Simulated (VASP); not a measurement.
A run of VASP 6.6.1:

POSCAR

```
TiAl3
1.0
    3.9556712500      0.0000000000      0.0000000000
    0.0000000000      3.9556712500      0.0000000000
    0.0000000000      0.0000000000      3.9556712500
Ti Al
1 3
Direct
    0.0000000000      0.0000000000      0.0000000000
    0.5000000000      0.5000000000      0.0000000000
    0.5000000000      0.0000000000      0.5000000000
    0.0000000000      0.5000000000      0.5000000000
```

File INCAR.step1:

```
PREC = Accurate
ENCUT = 520
ISMEAR = 0
SIGMA = 0.1
LREAL = F
LASPH = T
NELM = 80
NBANDS = 18
GGA = PE
ALGO = Normal
EDIFF = 1E-4
LWAVE = T
LCHARG = F
```

Contents of INCAR.step2:

```
PREC = Accurate
ENCUT = 520
EDIFF = 1E-6
ISMEAR = 0
SIGMA = 0.1
LREAL = F
LASPH = T
NELM = 80
ALGO = Normal
ISIF = 2
LWAVE = F
LCHARG = T
METAGGA = R2SCAN
LMIXTAU = T
LELF = T
LVHAR = T
NBANDS = 18
ISTART = 1
```

Contents of KPOINTS:

```
regular mesh
0
Gamma
  4 4 4
```

Potentials or basis: VASP PAW PBE potentials, release 64 (Ti_sv, Al).

Launch:

```console
$ cat potpaw_PBE.64/Ti_sv/POTCAR potpaw_PBE.64/Al/POTCAR > POTCAR
$ cp INCAR.step1 INCAR
$ mpirun -np 1 vasp_std > vasp.out
$ cp INCAR.step2 INCAR
$ mpirun -np 1 vasp_std > vasp.out
```

Hardware: 1 thread of AMD EPYC 9R45 96-Core Processor (Zen 5), on a shared host.

**Question.** How long does it take, and how much memory?

**Answer.** Run time: 28 s on 1 thread of AMD EPYC 9R45 96-Core Processor (Zen 5) (shared host), peak memory 0.14 GiB. Counts: k points 10.
